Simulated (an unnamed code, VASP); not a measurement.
## Two plane-wave programs on SnO

File POSCAR:

```
SnO
1.0
    2.5000000000     -2.8600000000      0.0000000000
    2.5000000000      2.8600000000      0.0000000000
    0.0000000000      0.0000000000     11.1200000000
Sn O
4 4
Direct
    0.0000644665     -0.0000644665     -0.0141813990
   -0.0000644665      0.0000644665      0.4858186010
    0.4996782160      0.5003217840      0.2711709670
    0.5003217840      0.4996782160      0.7711709670
    0.9998128415      0.5000024962      0.3785052160
    0.0001871585      0.4999975038      0.8785052160
    0.4999975038      0.0001871585      0.3785052160
    0.5000024962      0.9998128415      0.8785052160
```

File INCAR.step1:

```
SYSTEM = SnO
ALGO     = Normal         ! electronic algorithm
EDIFF    = 1E-4           ! SCF threshold, eV
ENCUT    = 520            ! plane-wave cutoff, eV
GGA      = PE             ! functional
ISMEAR   = -1             ! smearing method
LASPH    = .True.         ! aspherical terms in the spheres
LCHARG   = .False.        ! write CHGCAR
LREAL    = .False.        ! projectors in reciprocal space
LWAVE    = .True.         ! write WAVECAR
NBANDS   = 50             ! bands
NELM     = 60             ! most SCF steps
PREC     = Accurate       ! precision mode
SIGMA    = 0.02           ! smearing width, eV
```

Contents of INCAR.step2:

```
SYSTEM = SnO
ALGO     = Normal         ! electronic algorithm
EDIFF    = 1E-8           ! SCF threshold, eV
ENCUT    = 520            ! plane-wave cutoff, eV
ISIF     = 2              ! what is computed and relaxed
ISMEAR   = -1             ! smearing method
ISTART   = 1            
LASPH    = .True.         ! aspherical terms in the spheres
LCHARG   = .False.        ! write CHGCAR
LEFG     = .True.       
LMIXTAU  = .True.       
LREAL    = .False.        ! projectors in reciprocal space
LWAVE    = .False.        ! write WAVECAR
METAGGA  = R2SCAN         ! meta-GGA
NBANDS   = 50             ! bands
NELM     = 60             ! most SCF steps
PREC     = Accurate       ! precision mode
SIGMA    = 0.02           ! smearing width, eV
```

The input KPOINTS:

```
k-points
0
Gamma
  8 8 3
  0 0 0
```

Input for the unnamed code:

```yaml
crystal:
  lattice:
    - [2.5, -2.86, 0.0]
    - [2.5, 2.86, 0.0]
    - [0.0, 0.0, 11.12]
  atoms:
    - { symbol: Sn, position: [6.44665e-05, -6.44665e-05, -0.014181399] }
    - { symbol: Sn, position: [-6.44665e-05, 6.44665e-05, 0.485818601] }
    - { symbol: Sn, position: [0.499678216, 0.500321784, 0.271170967] }
    - { symbol: Sn, position: [0.500321784, 0.499678216, 0.771170967] }
    - { symbol: O, position: [0.9998128415, 0.5000024962, 0.378505216] }
    - { symbol: O, position: [0.0001871585, 0.4999975038, 0.878505216] }
    - { symbol: O, position: [0.4999975038, 0.0001871585, 0.378505216] }
    - { symbol: O, position: [0.5000024962, 0.9998128415, 0.878505216] }
kpoints:
  mp_grid: { grid: [8, 8, 3] }
scf:
  occupations: { method: fermi_dirac, width: 0.02 }
hamiltonian:
  xc: r2scan
  pseudopotentials: { kind: paw }
output:
  forces: true
  stress: true
  populations: true
  efg:
    quadrupole_moments_barn: { Sn: -0.132, O: -0.02558 }
    contact_densities: true
  write_density: true
  write_potential: true
  elf: true
  volumetric_format: npy
```

Alike in both runs: task electric field gradients; functional r2SCAN; k mesh 8 × 8 × 3; occupations fermi-dirac, width 0.02 eV; no spin polarisation.

|  | VASP | unnamed code |
| --- | --- | --- |
| version | VASP 6.6.1 | unnamed code |
| potentials or method | VASP PAW PBE potentials, release 64 (Sn_d, O) | plane-wave PAW, scalar-relativistic |
| plane-wave cutoff (eV) | 520 | 500 |
| valence electrons in the cell | 80 | 80 |

```tsv
	VASP	unnamed code	unnamed code less VASP
gap on the k mesh at the Fermi level (eV)	0.91	0.91	+0.004
pressure (GPa)	-1.0	-1.5	-0.50
traceless stress, the component that is largest in VASP (GPa)	11.40	11.45	+0.054
rms of the force components (eV/Å)	0.164	0.221	+0.0569
size of Vzz on the site where it differs most (V/Å²)	193.6	197.1	+3.45
```

VASP's potentials were made for PBE, not for r2SCAN. Atom by atom the forces differ by 0.057 eV/Å (rms over components). The functional is the same, so the differences come from potentials, cutoffs and numerics.

Run times:

|  | unnamed code | VASP |
| --- | --- | --- |
| wall time | 44 s | not given |
| run on | 1 thread | 1 core |
| processor | Intel Xeon 6975P-C (Granite Rapids) | Intel Xeon 8259CL |
| launch command | `dft run input.yaml --threads 1 --pin off --max-ram 3072MiB --backend cpu --events-out ev --progress --plain --runs-dir out` | `mpirun -np 1 vasp_std > vasp.out` |

Each run was timed once on a shared host, so it is rough. A run may also have computed things that aren't shown. The unnamed code was a development build. These times show the scale of the cost.
